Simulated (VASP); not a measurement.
## MnO2: single point with LDA

Crystal: MnO2.

```
Mn O
1.0
     1.43789    0.83017    4.61429
    -1.43789    0.83017    4.61429
     0.00000   -1.66034    4.61429
Mn O
1 2
Direct
  0.00000 0.00000 0.00000
  0.73564 0.73564 0.73564
  0.26436 0.26436 0.26436
```

- Program: VASP 6.6.1
- Task: single point
- Functional: LDA
- Potentials or basis: VASP PAW LDA potentials, release 64 (Mn_sv, O)
- Cutoff: 700 eV
- k mesh: 11 × 11 × 11
- Occupations: fermi-dirac, width 0.05 eV
- Spin: collinear spin, ferromagnetic start
- Starting moments: [4.0, 0.0, 0.0] μB

```yaml
Pressure: -12.3 GPa
Largest_force: 0.798 eV/Å
Band_gap_on_the_k_mesh: 0.43 eV (least direct gap 0.48 eV)
Net_moment: 3.00 μB per cell
Site_moments: Mn +2.69; O +0.05 μB
Valence_electrons_inside_the_program's_atomic_spheres: Mn 12.78; O 4.95
```

Forces on the atoms (eV/Å):
```
Mn   0.000  0.000  0.000
O    0.000  0.000 -0.798
O    0.000  0.000  0.798
```

Stress tensor (GPa, compression positive):
```
-13.96   0.00   0.00
  0.00 -13.96   0.00
  0.00   0.00  -9.12
```

Levels at points of the mesh, in eV from the valence-band top:
Spin up:
| k point | band 11 | band 12 | band 13 | band 14 | band 15 | band 16 | band 17 | band 18 | band 19 | band 20 |
| --- | --- | --- | --- | --- | --- | --- | --- | --- | --- | --- |
| (0.00, 0.00, 0.00) | -2.27 | -1.57 | -1.57 | -1.29 | -0.28 | 2.65 | 2.65 | 6.71 | 9.91 | 14.28 |
Spin down:
```csv
k point,band 9,band 10,band 11,band 12,band 13,band 14,band 15,band 16
"(0.00, 0.00, 0.00)",-5.10,-1.44,-1.44,-1.11,0.43,0.43,2.08,4.02
```

Run time: 19 min on 1 thread of AMD EPYC 7R13 Processor (Zen 3), on a shared host, peak memory 0.37 GiB.

Caveat: the cell stands under tension; a cell with one magnetic atom can't hold antiferromagnetic order, which such compounds often take. A k mesh can miss the band edges.
